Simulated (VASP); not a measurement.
# RbScS2 (P1) in VASP: further runs, part 2 of 2

VASP 6.6.1.

## 4. Single point, PBE

File INCAR:

```
SYSTEM = RbScS2
ALGO = Normal ; EDIFF = 1E-6
ENCUT = 520 ; GGA = PE
ISIF = 2 ; ISMEAR = -1
LASPH = .TRUE. ; LCHARG = .TRUE.
LELF = .TRUE. ; LREAL = .FALSE.
LVHAR = .TRUE. ; LWAVE = .FALSE.
NBANDS = 24 ; NELM = 100
PREC = Accurate ; SIGMA = 0.05
```

File KPOINTS:

```
k-points
0
G
  5 5 2
  0 0 0
```

File POSCAR:

```
RbScS2
1.0
    1.8163450000      3.1605380000      0.0501470000
   -1.9012510000      3.2095590000     -0.0253010000
    0.1770740000     -2.0950770000      7.3004360000
Rb Sc S
1 1 2
Direct
    0.0408840392      0.0135235556      0.0048180612
    0.4381729532      0.5829196517      0.5060727046
    0.2681104556      0.2747745865      0.6982299601
    0.7980912802      0.7661072609      0.3011909695
```

Potentials or basis: VASP PAW PBE potentials, release 64 (Rb_sv, Sc_sv, S).

Started as:

```bash
> cat potpaw_PBE.64/Rb_sv/POTCAR potpaw_PBE.64/Sc_sv/POTCAR potpaw_PBE.64/S/POTCAR > POTCAR
> mpirun -np 1 vasp_std > vasp.out
```

OUTCAR:

```text
SYSTEM = RbScS2
   EDIFF = 1E-6
   ENCUT = 520
   GGA = PE
   ISIF = 2
   ISMEAR = -1
   LASPH = .TRUE.
   LREAL = .FALSE.
   NELM = 100
   PREC = Accurate

 ion  position               nearest neighbor table
   1  0.041  0.014  0.005-   4 2.99   3 3.00   4 3.07   4 3.07   3 3.14   3 3.16   2 4.00   2 4.20
                             2 4.20   2 4.31   2 4.32   2 4.43
   2  0.438  0.583  0.506-   4 2.40   3 2.40   3 2.46   4 2.63   4 2.82   3 2.86   1 4.00   1 4.20
                             1 4.20   1 4.31   1 4.32   1 4.43
   3  0.268  0.275  0.698-   2 2.40   2 2.46   2 2.86   1 3.00   1 3.14   1 3.16
   4  0.798  0.766  0.301-   2 2.40   2 2.63   2 2.82   1 2.99   1 3.07   1 3.07

  LATTYP: Found a triclinic cell.
 ALAT       =     3.6456308549
 B/A-ratio  =     1.0200387235
 C/A-ratio  =     2.3266161682
 COS(alpha) =     0.0217411505
 COS(beta)  =     0.4542406876
 COS(gamma) =     0.4869300946

  Lattice vectors:

 A1 = (  -1.8163450000,  -3.1605380000,  -0.0501470000)
 A2 = (  -3.7175960000,   0.0490210000,  -0.0754480000)
 A3 = (  -0.0921680000,  -4.2750200000,  -7.3252820000)
[... 175 lines left out ...]

  energy without entropy =      -21.67387322  energy(sigma->0) =      -21.67387322

 E-fermi :   4.2433     XC(G=0):  -9.7061

 val. band max:        3.2935895567   @ k =   0.0000   0.0000   0.0000
 cond. band min:       5.2703981331   @ k =   0.4000   0.4000   0.0000
 fundamental gap:      1.9768085764
 Fermi energy:         4.2433437694

 k-point     1 :       0.0000    0.0000    0.0000
  band No.  band energies     occupation
      1     -45.2555      2.00000
      2     -23.9221      2.00000
      3     -23.8641      2.00000
      4     -23.8454      2.00000
      5     -22.6516      2.00000
      6      -8.8022      2.00000
[... 637 lines left out ...]
     23      10.0141      0.00000
     24      10.9064      0.00000

 [... further k-points ...]

------------------------ aborting loop because EDIFF is reached ----------------------------------------

  FORCE on cell =-STRESS in cart. coord.  units (eV):
  Direction    XX          YY          ZZ          XY          YZ          ZX
  --------------------------------------------------------------------------------------
  -------------------------------------------------------------------------------------
  Total        4.6498615      5.3204608      5.4751255     -0.1007949     -0.4858391     -0.4007802
  in kB       86.1379316     98.5606745    101.4258142     -1.8672086     -9.0000900     -7.4243881
  external PRESSURE =      95.3748068 kB  Pullay stress =       0.0000000 kB

 VOLUME and BASIS-vectors are now :
 -----------------------------------------------------------------------------
  energy-cutoff  :      520.00
  volume of cell :       86.49
      direct lattice vectors                 reciprocal lattice vectors
     1.816345000  3.160538000  0.050147000     0.270305199  0.160432330  0.039484499
    -1.901251000  3.209559000 -0.025301000    -0.267994992  0.153214566  0.050469761
     0.177074000 -2.095077000  7.300436000    -0.002785524 -0.000571023  0.136881812

 POSITION                                       TOTAL-FORCE (eV/Angst)
 -----------------------------------------------------------------------------------
      0.04940      0.16253      0.03688        -0.092506     -0.002393     -0.066746
     -0.22279      2.19552      3.70178         1.190213      0.824331     -0.580643
      0.08820      0.26643      5.10388        -0.329263     -0.763617      0.095690
      0.04638      4.35025      2.21946        -0.768444     -0.058321      0.551698
 -----------------------------------------------------------------------------------
    total drift:                               -0.000076      0.000034     -0.000156

  FREE ENERGIE OF THE ION-ELECTRON SYSTEM (eV)
  ---------------------------------------------------
  free  energy   TOTEN  =       -21.6738732164 eV

  energy  without entropy=      -21.6738732159  energy(sigma->0) =      -21.67387322
```

OSZICAR:

```text
N       E                     dE             d eps       ncg     rms          rms(c)
DAV:   1     0.321613567174E+03    0.32161E+03   -0.14654E+04  1248   0.129E+03
DAV:   2     0.838041382912E+01   -0.31323E+03   -0.29689E+03  1296   0.366E+02
DAV:   3    -0.232286395733E+02   -0.31609E+02   -0.30611E+02  1856   0.109E+02
DAV:   4    -0.245631831647E+02   -0.13345E+01   -0.13319E+01  2080   0.225E+01
DAV:   5    -0.245977470834E+02   -0.34564E-01   -0.34558E-01  1704   0.305E+00    0.122E+01
DAV:   6    -0.217465265784E+02    0.28512E+01   -0.59486E+00  1792   0.233E+01    0.701E+00
DAV:   7    -0.216842354979E+02    0.62291E-01   -0.44925E-01  1552   0.403E+00    0.442E+00
DAV:   8    -0.216744784802E+02    0.97570E-02   -0.16289E-01  1888   0.247E+00    0.643E-01
DAV:   9    -0.216740335853E+02    0.44489E-03   -0.49656E-02  1680   0.138E+00    0.552E-01
DAV:  10    -0.216738322596E+02    0.20133E-03   -0.32972E-03  1896   0.499E-01    0.248E-01
DAV:  11    -0.216738032348E+02    0.29025E-04   -0.93111E-04  1848   0.199E-01    0.111E-01
DAV:  12    -0.216738578247E+02   -0.54590E-04   -0.22843E-04  1816   0.101E-01    0.699E-02
DAV:  13    -0.216738726880E+02   -0.14863E-04   -0.25250E-05  1600   0.343E-02    0.370E-02
DAV:  14    -0.216738733314E+02   -0.64337E-06   -0.10428E-05  1824   0.255E-02    0.165E-02
DAV:  15    -0.216738732164E+02    0.11495E-06   -0.10363E-06  1240   0.660E-03
   1 F= -.21673873E+02 E0= -.21673873E+02  d E =-.563864E-09
```

Wall time 79 s (1 thread of Intel Xeon Platinum 8488C (Sapphire Rapids), shared host); peak memory 0.23 GiB.

What came out:

| Item | Value |
| --- | --- |
| Free energy | -21.6739 eV |
| Pressure | 9.5 GPa |
| Largest force | 1.560 eV/Å |
| Band gap on the k mesh | 1.98 eV (least direct gap 2.59 eV) |

Forces on the atoms (eV/Å):
```
Rb  -0.093 -0.002 -0.067
Sc   1.190  0.824 -0.581
S   -0.329 -0.764  0.096
S   -0.768 -0.058  0.552
```

Levels at points of the mesh, in eV from the valence-band top:
| k point | band 12 | band 13 | band 14 | band 15 | band 16 | band 17 | band 18 | band 19 | band 20 | band 21 |
| --- | --- | --- | --- | --- | --- | --- | --- | --- | --- | --- |
| (0.00, 0.00, 0.00) | -1.65 | -1.42 | -0.27 | -0.11 | 0.00 | 2.59 | 2.91 | 3.19 | 4.08 | 4.37 |
| (0.00, 0.00, 0.50) | -1.75 | -1.58 | -0.91 | -0.25 | -0.13 | 2.88 | 3.01 | 3.17 | 3.87 | 4.85 |

Caveat: the k points lie up to 0.43 Å⁻¹ apart; an odd mesh through Γ misses points on the zone boundary, where band edges can lie; forces of over 1 eV/Å act on the atoms, so gaps and moduli don't describe the material at rest.

## 5. Molecular dynamics, PBE

File INCAR:

```
SYSTEM = RbScS2
  PREC = Accurate
  ENCUT = 520
  EDIFF = 1E-5
  ISMEAR = -1
  SIGMA = 0.05
  LREAL = .FALSE.
  LASPH = .TRUE.
  NELM = 100
  ALGO = Normal
  ISIF = 2
  LWAVE = .FALSE.
  LCHARG = .TRUE.
  GGA = PE
  IBRION = 0
  NSW = 20
  POTIM = 1.0
  TEBEG = 300.0
  TEEND = 300.0
  ISYM = 0
  NELMIN = 4
  RANDOM_SEED = 293244 0 0
  MDALGO = 2
  SMASS = 0
```

File KPOINTS:

```
Automatic mesh
0
G
  5 5 2
  0 0 0
```

File POSCAR:

```
RbScS2
1.0
    1.8163450000      3.1605380000      0.0501470000
   -1.9012510000      3.2095590000     -0.0253010000
    0.1770740000     -2.0950770000      7.3004360000
Rb Sc S
1 1 2
Direct
    0.0235910000      0.0249360000      0.0034350000
    0.4350530000      0.5714060000      0.4989020000
    0.2725540000      0.2790190000      0.7047510000
    0.8441240000      0.7475830000      0.3084120000
```

Potentials or basis: VASP PAW PBE potentials, release 64 (Rb_sv, Sc_sv, S).

Started as:

```bash
> cat potpaw_PBE.64/Rb_sv/POTCAR potpaw_PBE.64/Sc_sv/POTCAR potpaw_PBE.64/S/POTCAR > POTCAR
> mpirun -np 1 vasp_std > vasp.out
```

OUTCAR:

```text
SYSTEM = RbScS2
   PREC = Accurate
   ENCUT = 520
   EDIFF = 1E-5
   ISMEAR = -1
   LREAL = .FALSE.
   LASPH = .TRUE.
   NELM = 100
   ISIF = 2
   GGA = PE
   IBRION = 0
   NSW = 20
   POTIM = 1.0
   TEBEG = 300.0
   ISYM = 0
   NELMIN = 4

 ion  position               nearest neighbor table
   1  0.024  0.025  0.003-   4 2.96   3 2.98   4 3.07   3 3.07   3 3.11   4 3.26   2 4.06   2 4.15
                             2 4.20   2 4.26   2 4.35   2 4.43
   2  0.435  0.571  0.499-   4 2.22   3 2.43   3 2.55   4 2.67   4 2.81   3 2.92   1 4.06   1 4.15
                             1 4.20   1 4.26   1 4.35   1 4.43
   3  0.273  0.279  0.705-   2 2.43   2 2.55   2 2.92   1 2.98   1 3.07   1 3.11
   4  0.844  0.748  0.308-   2 2.22   2 2.67   2 2.81   1 2.96   1 3.07   1 3.26

IMPORTANT INFORMATION: All symmetrisations will be switched off!
[... 400 lines left out ...]
 E-fermi :   4.2464     XC(G=0):  -9.7093

 val. band max:        3.4322725993   @ k =   0.0000   0.0000   0.0000
 cond. band min:       5.1026746373   @ k =   0.4000   0.0000   0.5000
 fundamental gap:      1.6704020380
 Fermi energy:         4.2463912133

 k-point     1 :       0.0000    0.0000    0.0000
  band No.  band energies     occupation
      1     -45.3095      2.00000
      2     -23.9679      2.00000
      3     -23.9111      2.00000
      4     -23.8887      2.00000
      5     -22.6523      2.00000
      6      -8.8090      2.00000
[... 541 lines left out ...]
     19       7.1354      0.00000
     20       7.5812      0.00000

 [... further k-points ...]

------------------------ aborting loop because EDIFF is reached ----------------------------------------

  FORCE on cell =-STRESS in cart. coord.  units (eV):
  Direction    XX          YY          ZZ          XY          YZ          ZX
  --------------------------------------------------------------------------------------
  -------------------------------------------------------------------------------------
  Total        4.4662821      4.9502005      5.1199880      0.4245502     -0.6061195     -0.0541947
  in kB       82.7371526     91.7016634     94.8469486      7.8647240    -11.2282665     -1.0039480
  external PRESSURE =      89.7619215 kB  Pullay stress =       0.0000000 kB
[... 25 lines left out ...]
  ENERGY OF THE ELECTRON-ION-THERMOSTAT SYSTEM (eV)
  ---------------------------------------------------
% ion-electron   TOTEN  =       -21.763040  see above
  kinetic energy EKIN   =         0.094549
  kin. lattice  EKIN_LAT=         0.000000  (temperature  243.82 K)
  nose potential ES     =         0.271746
  nose kinetic   EPS    =         0.123372
  ---------------------------------------------------
  total energy   ETOTAL =       -21.273374 eV
```

OSZICAR:

```text
N       E                     dE             d eps       ncg     rms          rms(c)
DAV:   1     0.374014205838E+03    0.37401E+03   -0.15147E+04  1040   0.155E+03
DAV:   2     0.198547421793E+02   -0.35416E+03   -0.34598E+03  1168   0.446E+02
[... 121 lines left out ...]
       N       E                     dE             d eps       ncg     rms          rms(c)
DAV:   1    -0.217630369316E+02   -0.11476E-01   -0.32704E-06   632   0.168E+00    0.713E-03
DAV:   2    -0.217630397776E+02   -0.28460E-05   -0.55641E-05  1048   0.380E-02    0.504E-03
DAV:   3    -0.217630399431E+02   -0.16551E-06   -0.32595E-06   624   0.203E-02    0.191E-03
DAV:   4    -0.217630399504E+02   -0.73305E-08   -0.72159E-07   596   0.131E-02
     20 T=   244. E= -.21273374E+02 F= -.21763040E+02 E0= -.21763040E+02  EK= 0.94549E-01 SP= 0.27E+00 SK= 0.12E+00
```

It took 5.3 min on 1 thread of Intel Xeon Platinum 8488C (Sapphire Rapids), shared host; peak memory 0.28 GiB.

The path:
```csv
step,potential energy change (eV),largest force (eV/Å),pressure (GPa),volume (Å³),temperature (K)
1,0.0000,3.3241,11.28,86.49,304
2,-0.0077,3.3016,11.23,86.49,320
3,-0.0199,3.2513,11.15,86.49,351
4,-0.0363,3.1772,11.05,86.49,390
5,-0.0563,3.0828,10.94,86.49,436
6,-0.0794,2.9641,10.79,86.49,484
7,-0.1048,2.8362,10.65,86.49,528
8,-0.1317,2.6924,10.48,86.49,565
9,-0.1592,2.5452,10.32,86.49,589
10,-0.1864,2.3924,10.14,86.49,596
11,-0.2128,2.2434,9.97,86.49,588
12,-0.2378,2.0975,9.82,86.49,564
13,-0.2611,1.9600,9.67,86.49,528
14,-0.2824,1.8313,9.54,86.49,485
15,-0.3017,1.7119,9.42,86.49,439
16,-0.3191,1.6033,9.31,86.49,392
17,-0.3348,1.5044,9.21,86.49,348
18,-0.3489,1.4144,9.12,86.49,309
19,-0.3616,1.3330,9.05,86.49,274
20,-0.3731,1.2594,8.98,86.49,244
```

Caveat: the k points lie up to 0.43 Å⁻¹ apart.

## 6. Overview

| task | cell | gap on the mesh (eV) | pressure (GPa) | largest force (eV/Å) |
| --- | --- | --- | --- | --- |
| single point | as given, atomic positions A | 1.97 | 11.3 | 3.10 |
| single point | as given, atomic positions B | 2.05 | 10.4 | 2.12 |
| single point | as given, atomic positions C | 1.98 | 9.5 | 1.56 |
| molecular dynamics | as given, atomic positions D | - | - | - |

Alike in all rows: level PBE; potentials or basis VASP PAW PBE potentials, release 64 (Rb_sv, Sc_sv, S); no spin polarisation; k mesh 5 × 5 × 2; cutoff (eV) 520; smearing fermi-dirac 0.05 eV.

Caveats: all runs use coarse meshes; an odd mesh through Γ misses points on the zone boundary, where band edges can lie (at least some runs); forces of over 1 eV/Å act on the atoms, so gaps and moduli don't describe the material at rest (at least some runs).

Absolute energies hang on the potentials; compare differences alone.
